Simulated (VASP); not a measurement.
# Ba (P6_3/mmc) in VASP: a series of runs, part 2 of 2

VASP 6.6.1. The steps go on from the part before.

### Step 3. Single point, PBEsol

This run uses another cell than the first one, of 57.67 Å³/atom.

The input, INCAR:

```
SYSTEM = Ba
PREC = Accurate
ENCUT = 500
EDIFF = 1E-6
ISMEAR = 0
SIGMA = 0.1
LREAL = .FALSE.
LASPH = .TRUE.
NELM = 120
ALGO = Normal
ISIF = 2
LWAVE = .FALSE.
LCHARG = .FALSE.
GGA = PS
NBANDS = 17
GGA_COMPAT = .FALSE.
```

The input, KPOINTS:

```
regular mesh
0
G
  12 12 6
  0 0 0
```

The input, POSCAR:

```
Ba
1.0
    4.3343166054      0.0000000000      0.0000000000
   -2.1671583027      3.7536282883      0.0000000000
    0.0000000000      0.0000000000      7.0891759309
Ba
2
Direct
    0.3333333333      0.6666666667      0.2500000000
    0.6666666667      0.3333333333      0.7500000000
```

Potentials or basis: VASP PAW PBE potentials, release 64 (Ba_sv).

Command:

```bash
$ cat potpaw_PBE.64/Ba_sv/POTCAR > POTCAR
$ mpirun -np 1 vasp_std > vasp.out
```

OUTCAR:

```text
SYSTEM = Ba
   PREC = Accurate
   ENCUT = 500
   EDIFF = 1E-6
   ISMEAR = 0
   LREAL = .FALSE.
   LASPH = .TRUE.
   NELM = 120
   ISIF = 2
   GGA = PS

 ion  position               nearest neighbor table
   1  0.333  0.667  0.250-   2 4.34   2 4.34   2 4.34   2 4.34   2 4.34   2 4.34
   2  0.667  0.333  0.750-   1 4.34   1 4.34   1 4.34   1 4.34   1 4.34   1 4.34

  LATTYP: Found a hexagonal cell.
 ALAT       =     4.3343166054
 C/A-ratio  =     1.6355925458

  Lattice vectors:

 A1 = (   4.3343166054,   0.0000000000,   0.0000000000)
 A2 = (  -2.1671583027,   3.7536282883,   0.0000000000)
 A3 = (   0.0000000000,   0.0000000000,   7.0891759309)

Analysis of symmetry for initial positions (statically):
=====================================================================
 Subroutine PRICEL returns:
 Original cell was already a primitive cell.

 Routine SETGRP: Setting up the symmetry group for a
 hexagonal supercell.

 Subroutine GETGRP returns: Found 24 space group operations
 (whereof 12 operations were pure point group operations)
 out of a pool of 24 trial point group operations.

The static configuration has the point symmetry D_3d.
[... 163 lines left out ...]

 E-fermi :   1.8511     XC(G=0):  -7.7981

 val. band max:        1.8287612950   @ k =   0.3333   0.2500   0.3333
 cond. band min:       1.8617816874   @ k =   0.1667   0.1667   0.1667
 fundamental gap:      0.0330203924
 Fermi energy:         1.8511035984

 k-point     1 :       0.0000    0.0000    0.0000
  band No.  band energies     occupation
      1     -26.8584      2.00000
      2     -26.7991      2.00000
      3     -12.3516      2.00000
      4     -11.8157      2.00000
      5     -11.8157      2.00000
      6     -11.7361      2.00000
[... 457 lines left out ...]
      4     -12.1323      2.00000
      5     -12.0774      2.00000
      6     -11.9142      2.00000
[... 9 lines left out ...]
     16       5.3172      0.00000
     17       5.4379      0.00000

 [... further k-points ...]

------------------------ aborting loop because EDIFF is reached ----------------------------------------

  FORCE on cell =-STRESS in cart. coord.  units (eV):
  Direction    XX          YY          ZZ          XY          YZ          ZX
  --------------------------------------------------------------------------------------
  -------------------------------------------------------------------------------------
  Total        0.0880690      0.0880690      0.0694712      0.0000000     -0.0000000      0.0000000
  in kB        1.2233932      1.2233932      0.9650451      0.0000000     -0.0000000      0.0000000
  external PRESSURE =       1.1372771 kB  Pullay stress =       0.0000000 kB

 VOLUME and BASIS-vectors are now :
 -----------------------------------------------------------------------------
  energy-cutoff  :      500.00
  volume of cell :      115.34
      direct lattice vectors                 reciprocal lattice vectors
     4.334316605  0.000000000  0.000000000     0.230716879  0.133204452  0.000000000
    -2.167158303  3.753628288  0.000000000     0.000000000  0.266408904  0.000000000
     0.000000000  0.000000000  7.089175931     0.000000000  0.000000000  0.141060119

 POSITION                                       TOTAL-FORCE (eV/Angst)
 -----------------------------------------------------------------------------------
     -0.00000      2.50242      1.77229         0.000000     -0.000000      0.000000
      2.16716      1.25121      5.31688        -0.000000      0.000000      0.000000
 -----------------------------------------------------------------------------------
    total drift:                               -0.000000      0.000000     -0.000000

  FREE ENERGIE OF THE ION-ELECTRON SYSTEM (eV)
  ---------------------------------------------------
  free  energy   TOTEN  =        -4.2809750854 eV

  energy  without entropy=       -4.2658163241  energy(sigma->0) =       -4.27339570
```

Wall time 2 min (1 thread of Intel Xeon 8259CL, shared host); peak memory 0.29 GiB.

What came out:

```
Free energy            : -4.2810 eV
Pressure               : 0.1 GPa
Band gap on the k mesh : zero (bands 10 and 11 overlap by 0.45 eV)
```

Levels at points of the mesh, in eV from the Fermi level:
```tsv
k point	band 7	band 8	band 9	band 10	band 11	band 12	band 13	band 14
(0.00, 0.00, 0.00)	-13.59	-13.59	-2.83	-1.01	1.36	1.82	1.85	1.85
(0.50, 0.00, 0.00)	-13.73	-13.67	-0.71	-0.51	-0.25	0.79	1.51	1.72
(0.00, 0.00, 0.50)	-13.63	-13.63	-1.79	-1.79	1.09	1.09	1.83	1.83
(0.50, 0.00, 0.50)	-13.74	-13.74	-0.83	-0.83	0.44	0.44	1.81	1.81
```

Caveat: the PAW data sets were made with another functional, which shifts forces and pressure a little; spin-orbit coupling is left out, which moves the levels of the heavy elements.
